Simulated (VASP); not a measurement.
# BeCd3S4 (P6/mmm) in VASP: single point with PBE

Aim: the single point of BeCd3S4 with PBE.

Program: VASP 6.6.1. These are calculated values, not measurements. Logs are shortened: lines on timing, memory, paths and dates and some standing lists are left out, and cuts for length are marked.

## 1. The cell of the first run

The structure is hexagonal, space group P6/mmm (No. 191). Conventional cell: a = 5.866 Å, b = 5.866 Å, c = 4.984 Å, α = 90.00°, β = 90.00°, γ = 120.00°. Be (site symmetry 6/mmm) has 2 S at 2.49 Å and 6 Cd at 2.93 Å within 3.3 Å. Within 3.3 Å of Cd (site symmetry mmm) lie 2 S at 2.49 Å and 4 Cd at 2.93 Å and 2 Be at 2.93 Å. Within 3.3 Å of S (site symmetry mmm) lie 2 Cd at 2.49 Å and 6 S at 2.93 Å. Within 3.3 Å of S (site symmetry 6/mmm) lie 2 Be at 2.49 Å and 6 S at 2.93 Å.

The cell was generated, and may not be a known phase.

## 2. Single point, PBE

Contents of INCAR:

```
SYSTEM = BeCd3S4
PREC = Accurate ; ENCUT = 600
EDIFF = 1E-6 ; ISMEAR = 0
SIGMA = 0.15 ; LREAL = .False.
LASPH = .True. ; NELM = 120
ALGO = Normal ; ISIF = 2
LWAVE = .False. ; LCHARG = .True.
GGA = PE ; LELF = .True.
LVHAR = .True. ; NBANDS = 41
GGA_COMPAT = .False.
```

Contents of KPOINTS:

```
regular mesh
0
Gamma
  2 2 2
  0 0 0
```

Contents of POSCAR:

```
BeCd3S4
1.0
    5.8659360489      0.0000000028      0.0000000000
   -2.9329680268      5.0800496339      0.0000000000
    0.0000000000      0.0000000000      4.9844094513
Be Cd S
1 3 4
Direct
    0.0000000000      0.0000000000      0.5000000000
    0.5000000000      0.0000000000      0.5000000000
    0.0000000000      0.5000000000      0.5000000000
    0.5000000000      0.5000000000      0.5000000000
    0.5000000000      0.0000000000      0.0000000000
    0.0000000000      0.5000000000      0.0000000000
    0.5000000000      0.5000000000      0.0000000000
    0.0000000000      0.0000000000      0.0000000000
```

Potentials or basis: VASP PAW PBE potentials, release 64 (Be, Cd, S).

Launch:

```sh
$ cat potpaw_PBE.64/Be/POTCAR potpaw_PBE.64/Cd/POTCAR potpaw_PBE.64/S/POTCAR > POTCAR
$ mpirun -np 1 vasp_std > vasp.out
```

OUTCAR:

```text
SYSTEM = BeCd3S4
   PREC = Accurate
   ENCUT = 600
   EDIFF = 1E-6
   ISMEAR = 0
   LREAL = .False.
   LASPH = .True.
   NELM = 120
   ISIF = 2
   GGA = PE

 ion  position               nearest neighbor table
   1  0.000  0.000  0.500-   8 2.49   8 2.49   3 2.93   3 2.93   2 2.93   2 2.93   4 2.93   4 2.93

   2  0.500  0.000  0.500-   5 2.49   5 2.49   4 2.93   4 2.93   1 2.93   1 2.93   3 2.93   3 2.93

   3  0.000  0.500  0.500-   6 2.49   6 2.49   1 2.93   1 2.93   4 2.93   4 2.93   2 2.93   2 2.93

   4  0.500  0.500  0.500-   7 2.49   7 2.49   2 2.93   2 2.93   3 2.93   3 2.93   1 2.93   1 2.93

   5  0.500  0.000  0.000-   2 2.49   2 2.49
   6  0.000  0.500  0.000-   3 2.49   3 2.49
   7  0.500  0.500  0.000-   4 2.49   4 2.49
   8  0.000  0.000  0.000-   1 2.49   1 2.49

  LATTYP: Found a hexagonal cell.
 ALAT       =     5.8659360489
 C/A-ratio  =     0.8497210692

  Lattice vectors:

 A1 = (   5.8659360489,   0.0000000028,   0.0000000000)
 A2 = (  -2.9329680268,   5.0800496339,   0.0000000000)
 A3 = (   0.0000000000,   0.0000000000,   4.9844094513)

Analysis of symmetry for initial positions (statically):
=====================================================================
 Subroutine PRICEL returns:
 Original cell was already a primitive cell.

 Routine SETGRP: Setting up the symmetry group for a
 hexagonal supercell.

 Subroutine GETGRP returns: Found 24 space group operations
 (whereof 24 operations were pure point group operations)
 out of a pool of 24 trial point group operations.

The static configuration has the point symmetry D_6h.

Analysis of symmetry for dynamics (positions and initial velocities):
=====================================================================
 Subroutine PRICEL returns:
 Original cell was already a primitive cell.

 Routine SETGRP: Setting up the symmetry group for a
 hexagonal supercell.

 Subroutine GETGRP returns: Found 24 space group operations
 (whereof 24 operations were pure point group operations)
 out of a pool of 24 trial point group operations.

The dynamic configuration has the point symmetry D_6h.

 Subroutine INISYM returns: Found 24 space group operations
 (whereof 24 operations are pure point group operations),
 and found     1 'primitive' translations

----------------------------------------------------------------------------------------

                                     Primitive cell

  volume of cell :     148.5316

  direct lattice vectors                    reciprocal lattice vectors
     5.865936049  0.000000003  0.000000000     0.170475776  0.098424235  0.000000000
    -2.932968027  5.080049634  0.000000000    -0.000000000  0.196848470  0.000000000
     0.000000000  0.000000000  4.984409451     0.000000000  0.000000000  0.200625573

  length of vectors
     5.865936049  5.865936049  4.984409451     0.196848470  0.196848470  0.200625573

  position of ions in fractional coordinates (direct lattice)
     0.000000000  0.000000000  0.500000000
     0.500000000  0.000000000  0.500000000
     0.000000000  0.500000000  0.500000000
     0.500000000  0.500000000  0.500000000
     0.500000000  0.000000000  0.000000000
     0.000000000  0.500000000  0.000000000
     0.500000000  0.500000000  0.000000000
     0.000000000  0.000000000  0.000000000

  ion indices of the primitive-cell ions
   primitive index   ion index
                 1           1
                 2           2
                 3           3
                 4           4
                 5           5
                 6           6
                 7           7
                 8           8

----------------------------------------------------------------------------------------

 KPOINTS: regular mesh

Automatic generation of k-mesh.
 Grid dimensions read from file:
 generate k-points for:    2    2    2

 Generating k-lattice:

  Cartesian coordinates                     Fractional coordinates (reciprocal lattice)
     0.085237888  0.049212118  0.000000000     0.500000000  0.000000000  0.000000000
    -0.000000000  0.098424235  0.000000000     0.000000000  0.500000000  0.000000000
     0.000000000  0.000000000  0.100312786     0.000000000  0.000000000  0.500000000

  Length of vectors
     0.098424235  0.098424235  0.100312786

  Shift w.r.t. Gamma in fractional coordinates (k-lattice)
     0.000000000  0.000000000  0.000000000

 Subroutine IBZKPT returns following result:
 ===========================================

 Found      4 irreducible k-points:

 Following reciprocal coordinates:
            Coordinates               Weight
  0.000000  0.000000  0.000000      1.000000
  0.500000  0.000000  0.000000      3.000000
  0.000000  0.000000  0.500000      1.000000
  0.500000  0.000000  0.500000      3.000000
   k-points           NKPTS =      4   k-points in BZ     NKDIM =      4   number of bands    NBANDS=     41
   number of dos      NEDOS =    301   number of ions     NIONS =      8
   total plane-waves  NPLWV =  92160
   dimension x,y,z NGX =    48 NGY =   48 NGZ =   40
   dimension x,y,z NGXF=    96 NGYF=   96 NGZF=   80
   ions per type =               1   3   4
   NGX,Y,Z   is equivalent  to a cutoff of  13.60, 13.60, 13.34 a.u.
   NGXF,Y,Z  is equivalent  to a cutoff of  27.21, 27.21, 26.68 a.u.
 SYSTEM =  BeCd3S4
   PREC   = accura    normal or accurate (medium, high low for compatibility)
   ISTART =      0    job   : 0-new  1-cont  2-samecut
   ICHARG =      2    charge: 1-file 2-atom 10-const
   ISPIN  =      1    spin polarized calculation?
   LNONCOLLINEAR =      F non collinear calculations
   LSORBIT =      F    spin-orbit coupling
   LASPH  =      T    aspherical Exc in radial PAW
   ENCUT  =  600.0 eV  44.10 Ry    6.64 a.u.  11.72 11.72  9.96*2*pi/ulx,y,z
   NELM   =    120;   NELMIN=  2; NELMDL= -5     # of ELM steps
   EDIFF  = 0.1E-05   stopping-criterion for ELM
   LREAL  =      F    real-space projection
   EDIFFG = 0.1E-04   stopping-criterion for IOM
   NSW    =      0    number of steps for IOM
   IBRION =     -1    ionic relax: 0-MD 1-quasi-New 2-CG
   NFREE  =      0    steps in history (QN), initial steepest desc. (CG)
   ISIF   =      2    stress and relaxation
   ISYM   =      2    0-nonsym 1-usesym 2-fastsym
   POTIM  = 0.5000    time-step for ionic-motion
   TEBEG  =    0.0;   TEEND  =   0.0 temperature during run
   PSTRESS=    0.0 pullay stress
   NELECT =      62.0000    total number of electrons
   NUPDOWN=      -1.0000    fix difference up-down
   EMIN   =  10.00;   EMAX   =-10.00  energy-range for DOS
   EFERMI =   0.00;   METHOD = LEGACY
   ISMEAR =     0;   SIGMA  =   0.15  broadening in eV -4-tet -1-fermi 0-gaus
   EFERMI_NEDOS =   21; number of points for ismear=-14 and -15
   IALGO  =     38    algorithm
   IMIX   =      4    mixing-type and parameters
     AMIX     =   0.40;   BMIX     =  1.00
     AMIX_MAG =   1.60;   BMIX_MAG =  1.00
  volume/ion in A,a.u.               =      18.57       125.29
  Fermi-wavevector in a.u.,A,eV,Ry     =   1.223486  2.312054 20.366811  1.496918
  Thomas-Fermi vector in A             =   2.358595
   LORBIT       =      0    0 simple, 1 ext, 2 COOP (PROOUT), +10 PAW based schemes
   GGA     = PE    functional components
   LHFCALC =     F    Hartree Fock is set to
   AEXX    =    0.0000 exact exchange contribution
   IVDW    =     0    specifies the selected vdW correction
   LEPSILON=     F    determine dielectric tensor
   LRPA    =     F    only Hartree local field effects (RPA)
 non-spin polarized calculation
 Gauss-broadening in eV      SIGMA  =   0.15
  energy-cutoff  :      600.00
  volume of cell :      148.53
 maximum number of plane-waves:      4969
 NGX is ok and might be reduce to    48

 number of electron      62.0000016 magnetization

 Free energy of the ion-electron system (eV)
  ---------------------------------------------------
  ext. energy  EPLUGINS =         0.00000000
  ---------------------------------------------------
  free energy    TOTEN  =       -19.49924138 eV

  energy without entropy =      -19.45599653  energy(sigma->0) =      -19.47761895

 E-fermi :   4.6302     XC(G=0): -10.5792

 val. band max:        4.5674701774   @ k =   0.0000   0.0000   0.5000
 cond. band min:       4.6777288800   @ k =   0.0000   0.0000   0.0000
 fundamental gap:      0.1102587026
 Fermi energy:         4.6302214856

 k-point     1 :       0.0000    0.0000    0.0000
  band No.  band energies     occupation
      1     -10.4926      2.00000
      2      -8.2944      2.00000
      3      -8.2944      2.00000
      4      -7.7447      2.00000
      5      -5.4564      2.00000
      6      -5.0900      2.00000
[... 33 lines left out ...]
     40       9.7232      0.00000
     41       9.9830      0.00000

 k-point     2 :       0.5000    0.0000    0.0000
  band No.  band energies     occupation
      1      -9.6524      2.00000
      2      -9.4421      2.00000
      3      -8.3533      2.00000
      4      -7.9448      2.00000
      5      -5.1625      2.00000
      6      -4.8473      2.00000
[... 33 lines left out ...]
     40      10.6139      0.00000
     41      11.0209      0.00000

 k-point     3 :       0.0000    0.0000    0.5000
  band No.  band energies     occupation
      1     -10.2077      2.00000
      2      -7.7442      2.00000
      3      -7.7442      2.00000
      4      -7.5769      2.00000
      5      -5.5446      2.00000
      6      -5.1698      2.00000
[... 33 lines left out ...]
     40       9.9100      0.00000
     41      11.5790      0.00000

 k-point     4 :       0.5000    0.0000    0.5000
  band No.  band energies     occupation
      1      -9.2776      2.00000
      2      -9.1864      2.00000
      3      -7.8287      2.00000
      4      -7.7270      2.00000
      5      -5.3352      2.00000
      6      -5.1113      2.00000
[... 33 lines left out ...]
     40      10.3203      0.00000
     41      10.8773      0.00000

------------------------ aborting loop because EDIFF is reached ----------------------------------------

  FORCE on cell =-STRESS in cart. coord.  units (eV):
  Direction    XX          YY          ZZ          XY          YZ          ZX
  --------------------------------------------------------------------------------------
  -------------------------------------------------------------------------------------
  Total       -0.0787362     -0.0787362      0.5636573     -0.0000000     -0.0000000      0.0000000
  in kB       -0.8493101     -0.8493101      6.0800443     -0.0000000     -0.0000000      0.0000000
  external PRESSURE =       1.4604747 kB  Pullay stress =       0.0000000 kB

 VOLUME and BASIS-vectors are now :
 -----------------------------------------------------------------------------
  energy-cutoff  :      600.00
  volume of cell :      148.53
      direct lattice vectors                 reciprocal lattice vectors
     5.865936049  0.000000003  0.000000000     0.170475776  0.098424235  0.000000000
    -2.932968027  5.080049634  0.000000000    -0.000000000  0.196848470  0.000000000
     0.000000000  0.000000000  4.984409451     0.000000000  0.000000000  0.200625573

 POSITION                                       TOTAL-FORCE (eV/Angst)
 -----------------------------------------------------------------------------------
      0.00000      0.00000      2.49220         0.000000      0.000000      0.000000
      2.93297      0.00000      2.49220        -0.000000      0.000000      0.000000
     -1.46648      2.54002      2.49220        -0.000000      0.000000      0.000000
      1.46648      2.54002      2.49220         0.000000      0.000000      0.000000
      2.93297      0.00000      0.00000         0.000000      0.000000      0.000000
     -1.46648      2.54002      0.00000         0.000000      0.000000      0.000000
      1.46648      2.54002      0.00000         0.000000      0.000000      0.000000
      0.00000      0.00000      0.00000         0.000000      0.000000      0.000000
 -----------------------------------------------------------------------------------
    total drift:                               -0.000000      0.000000     -0.000000

  FREE ENERGIE OF THE ION-ELECTRON SYSTEM (eV)
  ---------------------------------------------------
  free  energy   TOTEN  =       -19.4992413751 eV

  energy  without entropy=      -19.4559965334  energy(sigma->0) =      -19.47761895
```

Wall time 31 s (1 thread of Intel Xeon 8481C, shared host); peak memory 0.29 GiB.

What came out:

- Free energy: -19.4992 eV
- Pressure: 0.1 GPa
- Band gap on the k mesh: zero (bands 31 and 32 overlap by 1.17 eV)

Stress tensor (GPa, compression positive):
```
-0.08  0.00  0.00
 0.00 -0.08  0.00
 0.00  0.00  0.61
```

Caveat: the k points lie up to 0.63 Å⁻¹ apart, too coarse for converged energies and pressures of a metal.

The gap in the log of VASP goes by the Fermi energy; the results here count the filled bands.